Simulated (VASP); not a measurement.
Wanted: the native input for a VASP 6.6.1 run.

| Quantity | Value |
| --- | --- |
| Task | single point |
| Functional | PBE |
| Potentials or basis | VASP PAW PBE potentials, release 64 (Si, Sn_d, C) |
| Cutoff | 520 eV |
| k mesh | 1 × 1 × 1 |
| Occupations | fermi-dirac, width 0.01 eV |
| Spin | no spin polarisation |
| Dipole correction | no |
| Further INCAR settings | LREAL = Auto; ALGO = Normal; EDIFF = 1e-06; NBANDS = 88 |

The structure of Si15SnC15 (a cell with a defect) (vacancy hop of C beside Sn) lies in POSCAR:

```
Si15SnC15
1.0
    6.1879230300      0.0000000600      0.0000000000
   -3.0939615600      5.3588985100      0.0000000000
    0.0000000000      0.0000000000     10.1287833600
Si Sn C
15 1 15
Direct
    0.3380082506      0.1750467896      0.9330663579
   -0.0120421908     -0.0124475205      0.6989391271
    0.0057690474      0.0117763006      0.1812322304
    0.3382435808      0.6704415045      0.9372816717
    0.1230197901      0.8199852982      0.4421850918
    0.0055624164      0.4984117528      0.6957623388
    0.0089717316      0.5056373048      0.1858800740
    0.8348720140      0.1700282154      0.9393516143
    0.6767103719      0.3063472757      0.4262497130
    0.5035573134      0.0055569199      0.6870949602
    0.4946266096      0.0046630796      0.1838369855
    0.8445966907      0.6682789276      0.9447596676
    0.6314564027      0.8342940165      0.4225249813
    0.5355156639      0.5289715718      0.6929175747
    0.5106083086      0.5122089855      0.1799448103
    0.2232892957      0.3498243124      0.4390774135
    0.3401294695      0.1806315193      0.7390568772
    0.1825704009      0.3445810712      0.2268925021
    0.0051251875      0.0054419765     -0.0056660309
    0.3437173184      0.6731086571      0.7470255539
    0.1561153536      0.8366984339      0.2500242043
   -0.0175951399      0.4965874976      0.5064466104
    0.0083817939      0.5012237113      0.0024836152
    0.8328716666      0.1676109276      0.7516928469
    0.6733548596      0.3361011514      0.2434609284
    0.4747065297     -0.0011327008      0.4975858226
    0.4967649578      0.0041973122     -0.0039439090
    0.8533971501      0.6626290724      0.7683750085
    0.6721783334      0.8508343554      0.2371091290
    0.8464589956      0.8334050255      0.5410039691
    0.5096981786      0.5066957257     -0.0038921753
```

One way to write it, as run:

INCAR

```
SYSTEM = Si15SnC15
PREC = Accurate ; ENCUT = 520
EDIFF = 1E-6 ; ISMEAR = -1
SIGMA = 0.01 ; LREAL = Auto
LASPH = .True. ; NELM = 120
ALGO = Normal ; ISIF = 2
LWAVE = .False. ; LCHARG = .True.
GGA = PE ; LELF = .True.
LVHAR = .True. ; NBANDS = 88
GGA_COMPAT = .False.
```

KPOINTS

```
regular mesh
0
Gamma
  1 1 1
  0 0 0
```

Potentials or basis: VASP PAW PBE potentials, release 64 (Si, Sn_d, C).

Command:

```bash
$ cat potpaw_PBE.64/Si/POTCAR potpaw_PBE.64/Sn_d/POTCAR potpaw_PBE.64/C/POTCAR > POTCAR
$ mpirun -np 1 vasp_gam > vasp.out
```

It gave:

```yaml
Pressure: 7.4 GPa
Largest_force: 0.020 eV/Å
Band_gap_on_the_k_mesh: 0.85 eV
```

Caveat: the k points lie up to 1.17 Å⁻¹ apart; spin-orbit coupling is left out, which moves the levels of the heavy elements.

Run time: 2.6 min on 1 thread of Intel Xeon 8259CL (shared host), peak memory 0.42 GiB.
